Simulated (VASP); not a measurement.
Crystal: MnS.

```xyz
2
Lattice="0.0000 2.6541 2.6541 2.6541 0.0000 2.6541 2.6541 2.6541 0.0000" Properties=species:S:1:pos:R:3 pbc="T T T"
Mn    0.0000    0.0000    0.0000
S     3.9811    3.9811    3.9811
```

Base run:

```yaml
Program: VASP 6.6.1
Functional: PBEsol
Potentials_or_basis: VASP PAW PBE potentials, release 64 (Mn_pv, S)
Cutoff: 520 eV
k_mesh: 16 × 16 × 16
Occupations: gaussian, width 0.15 eV
Spin: collinear spin, ferromagnetic start
Starting_moments: "[1.312, 0.0] μB"
Fixed_moment: 1.3125 μB
```

Its results: pressure -17.8 GPa; site moments Mn +1.34; S -0.07 μB.

Task: The run is repeated on the same cell with these changes: fixed moment from 1.3125 μB to 0.4375 μB; moments at the start from [1.31, 0.0] to [0.44, 0.0]. What comes out?

Result: Pressure -20.4 GPa; site moments Mn +0.44; S -0.02 μB.

Caveats: the cell stands under tension; the PAW data sets were made with another functional, which shifts forces and pressure a little; the total moment is fixed, so each spin has its own Fermi level and the state may be an excited one; a cell with one magnetic atom can't hold antiferromagnetic order, which such compounds often take.

Of two timed runs behind this (PBEsol single point; inputs of 2 atoms), the shorter needed 2.6 min of wall time and the longer 2.7 min, on one MPI rank of Intel Xeon Platinum 8259CL (Skylake/Cascade Lake). Launch command: `mpirun -np 1 vasp_std > vasp.out`. The hosts were shared, so the times are rough.
